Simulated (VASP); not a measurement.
# Sm3Ta (Pm-3n) in VASP: relaxation of cell and atoms with PBE

Aim: the relaxation of cell and atoms of Sm3Ta with PBE.

Everything below comes from runs of VASP 6.6.1. Logs are shortened: lines on timing, memory, paths and dates and some standing lists are left out, and cuts for length are marked.

**1. The cell of the first run**

It takes space group Pm-3n (No. 223, cubic). Conventional cell: a = 5.998 Å, b = 5.998 Å, c = 5.998 Å, α = 90.00°, β = 90.00°, γ = 90.00°. Within 3.9 Å of Sm (site symmetry -4m2) lie 10 Sm at 3.00 to 3.67 Å and 4 Ta at 3.35 Å. Within 4.4 Å of Ta (site symmetry m-3) lie 12 Sm at 3.35 Å.

The cell was generated, and may not be a known phase.

**2. Relaxation of cell and atoms, PBE**

INCAR

```
SYSTEM = Sm3Ta
PREC = Accurate ; ENCUT = 500
EDIFF = 1E-7 ; ISMEAR = 0
SIGMA = 0.2 ; LREAL = .FALSE.
LASPH = .TRUE. ; NELM = 200
ALGO = Normal ; ISIF = 3
LWAVE = .FALSE. ; LCHARG = .FALSE.
GGA = PE ; IBRION = 2
NSW = 36 ; EDIFFG = -0.08
GGA_COMPAT = .FALSE. ; NELMIN = 4
LMAXMIX = 6
```

KPOINTS

```
regular mesh
0
G
  3 3 3
  0 0 0
```

POSCAR

```
Sm3Ta
1.0
    5.9983339500      0.0000000000      0.0000000000
    0.0000000000      5.9983339500      0.0000000000
    0.0000000000      0.0000000000      5.9983339500
Sm Ta
6 2
Direct
    0.2500000000      0.0000000000      0.5000000000
    0.7500000000      0.0000000000      0.5000000000
    0.0000000000      0.5000000000      0.2500000000
    0.0000000000      0.5000000000      0.7500000000
    0.5000000000      0.7500000000      0.0000000000
    0.5000000000      0.2500000000      0.0000000000
    0.0000000000      0.0000000000      0.0000000000
    0.5000000000      0.5000000000      0.5000000000
```

Potentials or basis: VASP PAW PBE potentials, release 64 (Sm_3, Ta_pv), 4f in core.

Launch:

```
> cat potpaw_PBE.64/Sm_3/POTCAR potpaw_PBE.64/Ta_pv/POTCAR > POTCAR
> mpirun -np 1 vasp_std > vasp.out
```

OUTCAR:

```text
SYSTEM = Sm3Ta
   PREC = Accurate
   ENCUT = 500
   EDIFF = 1E-7
   ISMEAR = 0
   LREAL = .FALSE.
   LASPH = .TRUE.
   NELM = 200
   ISIF = 3
   GGA = PE
   IBRION = 2
   NSW = 36
   EDIFFG = -0.08
   NELMIN = 4

 ion  position               nearest neighbor table
   1  0.250  0.000  0.500-   2 3.00   2 3.00   8 3.35   7 3.35   8 3.35   7 3.35   4 3.67   5 3.67
                             6 3.67   5 3.67   3 3.67   4 3.67   6 3.67   3 3.67
   2  0.750  0.000  0.500-   1 3.00   1 3.00   8 3.35   7 3.35   8 3.35   7 3.35   4 3.67   5 3.67
                             6 3.67   5 3.67   3 3.67   4 3.67   6 3.67   3 3.67
   3  0.000  0.500  0.250-   4 3.00   4 3.00   8 3.35   7 3.35   7 3.35   8 3.35   1 3.67   5 3.67
                             1 3.67   2 3.67   6 3.67   5 3.67   6 3.67   2 3.67
   4  0.000  0.500  0.750-   3 3.00   3 3.00   8 3.35   7 3.35   7 3.35   8 3.35   1 3.67   5 3.67
                             1 3.67   2 3.67   6 3.67   5 3.67   6 3.67   2 3.67
   5  0.500  0.750  0.000-   6 3.00   6 3.00   8 3.35   8 3.35   7 3.35   7 3.35   3 3.67   1 3.67
                             2 3.67   4 3.67   1 3.67   3 3.67   4 3.67   2 3.67
   6  0.500  0.250  0.000-   5 3.00   5 3.00   8 3.35   8 3.35   7 3.35   7 3.35   3 3.67   1 3.67
                             2 3.67   4 3.67   1 3.67   3 3.67   4 3.67   2 3.67
   7  0.000  0.000  0.000-   1 3.35   2 3.35   3 3.35   4 3.35   5 3.35   6 3.35   1 3.35   2 3.35
                             3 3.35   4 3.35   5 3.35   6 3.35
   8  0.500  0.500  0.500-   1 3.35   2 3.35   3 3.35   4 3.35   5 3.35   6 3.35   5 3.35   6 3.35
                             1 3.35   2 3.35   3 3.35   4 3.35

  LATTYP: Found a simple cubic cell.
 ALAT       =     5.9983339500

  Lattice vectors:

 A1 = (   5.9983339500,   0.0000000000,   0.0000000000)
 A2 = (   0.0000000000,   5.9983339500,   0.0000000000)
 A3 = (   0.0000000000,   0.0000000000,   5.9983339500)

Analysis of symmetry for initial positions (statically):
=====================================================================
 Subroutine PRICEL returns:
 Original cell was already a primitive cell.

 Routine SETGRP: Setting up the symmetry group for a
 simple cubic supercell.

 Subroutine GETGRP returns: Found 48 space group operations
 (whereof 24 operations were pure point group operations)
 out of a pool of 48 trial point group operations.

The static configuration has the point symmetry T_h .
 The point group associated with its full space group is O_h .

Analysis of symmetry for dynamics (positions and initial velocities):
=====================================================================
 Subroutine PRICEL returns:
 Original cell was already a primitive cell.

 Routine SETGRP: Setting up the symmetry group for a
 simple cubic supercell.

 Subroutine GETGRP returns: Found 48 space group operations
 (whereof 24 operations were pure point group operations)
 out of a pool of 48 trial point group operations.

The dynamic configuration has the point symmetry T_h .
 The point group associated with its full space group is O_h .

 Subroutine INISYM returns: Found 48 space group operations
 (whereof 24 operations are pure point group operations),
 and found     1 'primitive' translations

----------------------------------------------------------------------------------------

                                     Primitive cell

  volume of cell :     215.8201

  direct lattice vectors                    reciprocal lattice vectors
     5.998333950  0.000000000  0.000000000     0.166712959  0.000000000  0.000000000
     0.000000000  5.998333950  0.000000000     0.000000000  0.166712959  0.000000000
     0.000000000  0.000000000  5.998333950     0.000000000  0.000000000  0.166712959

  length of vectors
     5.998333950  5.998333950  5.998333950     0.166712959  0.166712959  0.166712959

  position of ions in fractional coordinates (direct lattice)
     0.250000000  0.000000000  0.500000000
     0.750000000  0.000000000  0.500000000
     0.000000000  0.500000000  0.250000000
     0.000000000  0.500000000  0.750000000
     0.500000000  0.750000000  0.000000000
     0.500000000  0.250000000  0.000000000
     0.000000000  0.000000000  0.000000000
     0.500000000  0.500000000  0.500000000

  ion indices of the primitive-cell ions
   primitive index   ion index
                 1           1
                 2           2
                 3           3
                 4           4
                 5           5
                 6           6
                 7           7
                 8           8

----------------------------------------------------------------------------------------

 KPOINTS: regular mesh

Automatic generation of k-mesh.
 Grid dimensions read from file:
 generate k-points for:    3    3    3

 Generating k-lattice:

  Cartesian coordinates                     Fractional coordinates (reciprocal lattice)
     0.055570986  0.000000000  0.000000000     0.333333333  0.000000000  0.000000000
     0.000000000  0.055570986  0.000000000     0.000000000  0.333333333  0.000000000
     0.000000000  0.000000000  0.055570986     0.000000000  0.000000000  0.333333333

  Length of vectors
     0.055570986  0.055570986  0.055570986

  Shift w.r.t. Gamma in fractional coordinates (k-lattice)
     0.000000000  0.000000000  0.000000000

 Subroutine IBZKPT returns following result:
 ===========================================

 Found      4 irreducible k-points:

 Following reciprocal coordinates:
            Coordinates               Weight
  0.000000  0.000000  0.000000      1.000000
  0.333333  0.000000  0.000000      6.000000
  0.333333  0.333333  0.000000     12.000000
  0.333333  0.333333  0.333333      8.000000
   k-points           NKPTS =      4   k-points in BZ     NKDIM =      4   number of bands    NBANDS=     52
   number of dos      NEDOS =    301   number of ions     NIONS =      8
   total plane-waves  NPLWV = 110592
   dimension x,y,z NGX =    48 NGY =   48 NGZ =   48
   dimension x,y,z NGXF=    96 NGYF=   96 NGZF=   96
   ions per type =               6   2
   NGX,Y,Z   is equivalent  to a cutoff of  13.30, 13.30, 13.30 a.u.
   NGXF,Y,Z  is equivalent  to a cutoff of  26.61, 26.61, 26.61 a.u.
 SYSTEM =  Sm3Ta
   PREC   = accura    normal or accurate (medium, high low for compatibility)
   ISTART =      0    job   : 0-new  1-cont  2-samecut
   ICHARG =      2    charge: 1-file 2-atom 10-const
   ISPIN  =      1    spin polarized calculation?
   LNONCOLLINEAR =      F non collinear calculations
   LSORBIT =      F    spin-orbit coupling
   LASPH  =      T    aspherical Exc in radial PAW
   ENCUT  =  500.0 eV  36.75 Ry    6.06 a.u.  10.94 10.94 10.94*2*pi/ulx,y,z
   NELM   =    200;   NELMIN=  4; NELMDL= -5     # of ELM steps
   EDIFF  = 0.1E-06   stopping-criterion for ELM
   LREAL  =      F    real-space projection
   EDIFFG = -.8E-01   stopping-criterion for IOM
   NSW    =     36    number of steps for IOM
   IBRION =      2    ionic relax: 0-MD 1-quasi-New 2-CG
   NFREE  =      1    steps in history (QN), initial steepest desc. (CG)
   ISIF   =      3    stress and relaxation
   ISYM   =      2    0-nonsym 1-usesym 2-fastsym
   POTIM  = 0.5000    time-step for ionic-motion
   TEBEG  =    0.0;   TEEND  =   0.0 temperature during run
   PSTRESS=    0.0 pullay stress
   NELECT =      88.0000    total number of electrons
   NUPDOWN=      -1.0000    fix difference up-down
   EMIN   =  10.00;   EMAX   =-10.00  energy-range for DOS
   EFERMI =   0.00;   METHOD = LEGACY
   ISMEAR =     0;   SIGMA  =   0.20  broadening in eV -4-tet -1-fermi 0-gaus
   EFERMI_NEDOS =   21; number of points for ismear=-14 and -15
   IALGO  =     38    algorithm
   IMIX   =      4    mixing-type and parameters
     AMIX     =   0.40;   BMIX     =  1.00
     AMIX_MAG =   1.60;   BMIX_MAG =  1.00
  volume/ion in A,a.u.               =      26.98       182.05
  Fermi-wavevector in a.u.,A,eV,Ry     =   1.213962  2.294055 20.050956  1.473704
  Thomas-Fermi vector in A             =   2.349397
   LORBIT       =      0    0 simple, 1 ext, 2 COOP (PROOUT), +10 PAW based schemes
   GGA     = PE    functional components
   LHFCALC =     F    Hartree Fock is set to
   AEXX    =    0.0000 exact exchange contribution
   IVDW    =     0    specifies the selected vdW correction
   LEPSILON=     F    determine dielectric tensor
   LRPA    =     F    only Hartree local field effects (RPA)
 conjugate gradient relaxation of ions
 non-spin polarized calculation
 Gauss-broadening in eV      SIGMA  =   0.20
  energy-cutoff  :      500.00
  volume of cell :      215.82
 maximum number of plane-waves:      5492
 NGX is ok and might be reduce to    48
   NGX = 21   NGY = 21   NGZ = 21

--------------------------------------- Ionic step        1  -------------------------------------------

 number of electron      87.9999998 magnetization

 Free energy of the ion-electron system (eV)
  ---------------------------------------------------
  ext. energy  EPLUGINS =         0.00000000
  ---------------------------------------------------
  free energy    TOTEN  =       -46.78783973 eV

  energy without entropy =      -46.45869521  energy(sigma->0) =      -46.62326747

------------------------ aborting loop because EDIFF is reached ----------------------------------------

  FORCE on cell =-STRESS in cart. coord.  units (eV):
  Direction    XX          YY          ZZ          XY          YZ          ZX
  --------------------------------------------------------------------------------------
  -------------------------------------------------------------------------------------
  Total        4.0607192      4.0607192      4.0607192     -0.0000000      0.0000000      0.0000000
  in kB       30.1454392     30.1454392     30.1454392     -0.0000000      0.0000000      0.0000000
  external PRESSURE =      30.1454392 kB  Pullay stress =       0.0000000 kB

 VOLUME and BASIS-vectors are now :
 -----------------------------------------------------------------------------
  energy-cutoff  :      500.00
  volume of cell :      215.82
      direct lattice vectors                 reciprocal lattice vectors
     5.998333950  0.000000000  0.000000000     0.166712959  0.000000000  0.000000000
     0.000000000  5.998333950  0.000000000     0.000000000  0.166712959  0.000000000
     0.000000000  0.000000000  5.998333950     0.000000000  0.000000000  0.166712959
[... 43 lines left out ...]
 POSITION                                       TOTAL-FORCE (eV/Angst)
 -----------------------------------------------------------------------------------
      1.53630     -0.00000      3.07261        -0.000000     -0.000000      0.000000
      4.60891      6.14522      3.07261         0.000000      0.000000     -0.000000
      6.14522      3.07261      1.53630         0.000000      0.000000      0.000000
      0.00000      3.07261      4.60891        -0.000000     -0.000000      0.000000
      3.07261      4.60891      6.14522         0.000000      0.000000      0.000000
      3.07261      1.53630      6.14522        -0.000000      0.000000     -0.000000
      6.14522     -0.00000      0.00000         0.000000      0.000000      0.000000
      3.07261      3.07261      3.07261         0.000000      0.000000      0.000000
 -----------------------------------------------------------------------------------
    total drift:                                0.000000     -0.000000      0.000000

  FREE ENERGIE OF THE ION-ELECTRON SYSTEM (eV)
  ---------------------------------------------------
  free  energy   TOTEN  =       -46.8900319872 eV

  energy  without entropy=      -46.5573823993  energy(sigma->0) =      -46.72370719

--------------------------------------- Ionic step        3  -------------------------------------------

 number of electron      88.0000005 magnetization

 Free energy of the ion-electron system (eV)
  ---------------------------------------------------
  ext. energy  EPLUGINS =         0.00000000
  ---------------------------------------------------
  free energy    TOTEN  =       -46.90032326 eV

  energy without entropy =      -46.56943597  energy(sigma->0) =      -46.73487961

 E-fermi :   3.5048     XC(G=0): -10.4393

 val. band max:        3.4746835932   @ k =   0.3333   0.3333   0.3333
 cond. band min:       3.5861209286   @ k =   0.3333   0.0000   0.0000
 fundamental gap:      0.1114373354
 Fermi energy:         3.5048147587

 k-point     1 :       0.0000    0.0000    0.0000
  band No.  band energies     occupation
      1     -37.1646      2.00000
      2     -37.1007      2.00000
      3     -37.1007      2.00000
      4     -36.9016      2.00000
      5     -36.9016      2.00000
      6     -36.9016      2.00000
[... 231 lines left out ...]
 POSITION                                       TOTAL-FORCE (eV/Angst)
 -----------------------------------------------------------------------------------
      1.52762     -0.00000      3.05524         0.000000     -0.000000     -0.000000
      4.58286     -0.00000      3.05524        -0.000000      0.000000      0.000000
      0.00000      3.05524      1.52762        -0.000000     -0.000000      0.000000
      0.00000      3.05524      4.58286         0.000000      0.000000     -0.000000
      3.05524      4.58286      0.00000         0.000000     -0.000000     -0.000000
      3.05524      1.52762      0.00000         0.000000      0.000000      0.000000
      0.00000      0.00000      0.00000        -0.000000      0.000000     -0.000000
      3.05524      3.05524      3.05524        -0.000000      0.000000     -0.000000
 -----------------------------------------------------------------------------------
    total drift:                                0.000000     -0.000000      0.000000

  FREE ENERGIE OF THE ION-ELECTRON SYSTEM (eV)
  ---------------------------------------------------
  free  energy   TOTEN  =       -46.9003232582 eV

  energy  without entropy=      -46.5694359684  energy(sigma->0) =      -46.73487961

 reached required accuracy - stopping structural energy minimisation
```

Run time: 75 s. Hardware: 1 thread of Intel Xeon 6975P-C (Granite Rapids), shared host; peak memory 0.35 GiB.

What came out:

```
Free energy                           : -46.9003 eV
Relaxed volume                        : 28.52 Å³/atom
Relaxed cell                          : a = 6.110 Å, b = 6.110 Å, c = 6.110 Å, α = 90.00°, β = 90.00°, γ = 90.00°
Space group after relaxing (to 0.1 Å) : Pm-3n (No. 223)
Energy gained by relaxing             : 14.1 meV/atom
Ionic steps                           : 3
Pressure after relaxing               : 0.0 GPa
Band gap on the k mesh                : zero (bands 44 and 45 overlap by 0.27 eV)
```

The path:
| step | energy change (eV) | largest force (eV/Å) | pressure (GPa) | volume (Å³) |
| --- | --- | --- | --- | --- |
| 1 | 0.0000 | 0.0000 | 3.01 | 215.82 |
| 2 | -0.1022 | 0.0000 | -0.83 | 232.07 |
| 3 | -0.1125 | 0.0000 | 0.00 | 228.15 |

Final structure:
```cif
data_structure
_symmetry_space_group_name_H-M 'P 1'
_symmetry_Int_Tables_number 1
_cell_length_a 6.1105
_cell_length_b 6.1105
_cell_length_c 6.1105
_cell_angle_alpha 90.000
_cell_angle_beta 90.000
_cell_angle_gamma 90.000
_cell_volume 228.15
loop_
_atom_site_label
_atom_site_type_symbol
_atom_site_fract_x
_atom_site_fract_y
_atom_site_fract_z
_atom_site_occupancy
Sm1 Sm 0.25000 0.00000 0.50000 1
Sm2 Sm 0.75000 0.00000 0.50000 1
Sm3 Sm 0.00000 0.50000 0.25000 1
Sm4 Sm 0.00000 0.50000 0.75000 1
Sm5 Sm 0.50000 0.75000 0.00000 1
Sm6 Sm 0.50000 0.25000 0.00000 1
Ta1 Ta 0.00000 0.00000 0.00000 1
Ta2 Ta 0.50000 0.50000 0.50000 1
```

Levels at points of the mesh, in eV from the Fermi level:
```tsv
k point	band 42	band 43	band 44	band 45	band 46	band 47
(0.00, 0.00, 0.00)	-0.36	-0.36	-0.36	0.16	0.16	0.27
```

Caveat: spin-orbit coupling is left out, which moves the levels of the heavy elements; the 4f electrons are frozen in the core, so they carry no moment and show no levels. Spin polarisation is off, so any magnetic state and its effect on volume and gap are missing.

The gap in the log of VASP goes by the Fermi energy; the results here count the filled bands.